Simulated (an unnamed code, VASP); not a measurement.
**Ga2O3 in VASP and in the unnamed code**

Contents of INCAR:

```
PREC = Accurate ; ENCUT = 600
EDIFF = 1E-6 ; ISMEAR = 0
SIGMA = 0.05 ; LREAL = False
LASPH = True ; NELM = 120
ALGO = Normal ; ISIF = 2
LWAVE = False ; LCHARG = True
GGA = PE ; LELF = True
LVHAR = True ; NBANDS = 55
GGA_COMPAT = False
```

Contents of KPOINTS:

```
regular mesh
0
Gamma
  6 6 6
```

File POSCAR:

```
Ga2O3
1.0
    2.5287245560      1.4599598031      4.5410352138
   -2.5287245560      1.4599598031      4.5410352138
    0.0000000000     -2.9199196063      4.5410352138
Ga O
4 6
Direct
    0.3503634013      0.3503634013      0.3503634013
    0.1386258935      0.1386258935      0.1386258935
    0.6496365987      0.6496365987      0.6496365987
    0.8613741065      0.8613741065      0.8613741065
    0.5517353070      0.9453886406      0.2529672008
    0.2529672008      0.5517353070      0.9453886406
    0.9453886406      0.2529672008      0.5517353070
    0.4482646930      0.0546113594      0.7470327992
    0.7470327992      0.4482646930      0.0546113594
    0.0546113594      0.7470327992      0.4482646930
```

Input for the unnamed code:

```yaml
crystal:
  lattice:
    - [2.5287245564, 1.4599598033, 4.5410352127]
    - [-2.5287245564, 1.4599598033, 4.5410352127]
    - [0.0, -2.9199196066, 4.5410352127]
  atoms:
    - { symbol: Ga, position: [0.3613741065, 0.3613741065, 0.3613741065] }
    - { symbol: Ga, position: [0.1496365987, 0.1496365987, 0.1496365987] }
    - { symbol: Ga, position: [0.6386258935, 0.6386258935, 0.6386258935] }
    - { symbol: Ga, position: [0.8503634013, 0.8503634013, 0.8503634013] }
    - { symbol: O, position: [0.5546113592, 0.9482646928, 0.2470327994] }
    - { symbol: O, position: [0.2470327994, 0.5546113592, 0.9482646928] }
    - { symbol: O, position: [0.9482646928, 0.2470327994, 0.5546113592] }
    - { symbol: O, position: [0.4453886408, 0.0517353072, 0.7529672006] }
    - { symbol: O, position: [0.7529672006, 0.4453886408, 0.0517353072] }
    - { symbol: O, position: [0.0517353072, 0.7529672006, 0.4453886408] }
basis:
  ecutwfc: 420
kpoints:
  mp_grid: { grid: [6, 6, 6] }
hamiltonian:
  xc: pbe
scf:
  occupations: { method: gaussian, width: 0.05 }
output:
  forces: true
  stress: true
  eigenvalues: true
```

Change from the starting cell: mode 4 (142.6 1/cm) frozen in, largest displacement +0.075 Å.

Alike in both runs: task single point; functional PBE; k mesh 6 × 6 × 6; occupations gaussian, width 0.05 eV; no spin polarisation.

|  | VASP | unnamed code |
| --- | --- | --- |
| version | VASP 6.6.1 | unnamed code |
| potentials or method | VASP PAW PBE potentials, release 64 (Ga_d, O) | scalar-relativistic, plane waves, PAW |
| plane-wave cutoff (eV) | 600 | 420 |
| valence electrons in the cell | 88 | 88 |

VASP gave:

| Item | Value |
| --- | --- |
| gap on the k mesh at the Fermi level (eV) | 2.39 |
| least direct gap on the mesh (eV) | 2.62 |
| pressure (GPa) | 1.0 |
| traceless stress, the component that is largest in VASP (GPa) | -0.03 |
| rms of the force components (eV/Å) | 0.150 |

**Question.** What did the unnamed code give for the same quantities?

**Answer.** gap on the k mesh at the Fermi level (eV): 2.40; least direct gap on the mesh (eV): 2.63; pressure (GPa): 0.4; traceless stress, the component that is largest in VASP (GPa): 0.05; rms of the force components (eV/Å): 0.145.

With one functional, cell and mesh, what is left measures potentials, basis and numerics.

Run times:

|  | VASP | unnamed code |
| --- | --- | --- |
| wall time | not given | 6.4 s |
| run on | 1 core | 2 threads |
| processor | virtual AMD Turin | Arm Neoverse V1 |
| launch command | `mpirun -np 1 vasp_std > vasp.out` | `dft run input.yaml --threads 2 --pin off --max-ram 5120MiB --backend cpu --events-out ev --progress --plain --runs-dir out` |

Each run was timed once on a shared host, so it is rough. A run may also have computed things that aren't shown. The unnamed code was a development build.
